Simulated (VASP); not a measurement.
A run of VASP 6.6.1:

File INCAR:

```
PREC = Accurate
ENCUT = 500
EDIFF = 1E-8
ISMEAR = 0
SIGMA = 0.01
LREAL = F
LASPH = T
NELM = 120
ALGO = Normal
ISIF = 3
LWAVE = F
LCHARG = T
IBRION = 6
NFREE = 2
POTIM = 0.015
NSW = 1
GGA_COMPAT = F
```

KPOINTS

```
regular mesh
0
Gamma
  10 10 10
```

File POSCAR:

```
BP
1.0
    0.0000000000      2.2453815682      2.2453815682
    2.2453815682      0.0000000000      2.2453815682
    2.2453815682      2.2453815682      0.0000000000
B P
1 1
Direct
    0.0000000000      0.0000000000      0.0000000000
    0.7500000000      0.7500000000      0.7500000000
```

Potentials or basis: VASP PAW LDA potentials, release 64 (B, P).

Command:

```console
$ cat potpaw_LDA.64/B/POTCAR potpaw_LDA.64/P/POTCAR > POTCAR
$ mpirun -np 1 vasp_std > vasp.out
```

Hardware: 1 thread of Intel(R) Xeon(R) Processor (Emerald Rapids) (shared host).

Q: Estimate the wall time of this run.

A: Wall time 5.7 min on 1 thread of Intel(R) Xeon(R) Processor (Emerald Rapids), on a shared host, peak memory 0.22 GiB. Counts: scf iterations 148, k points 47.
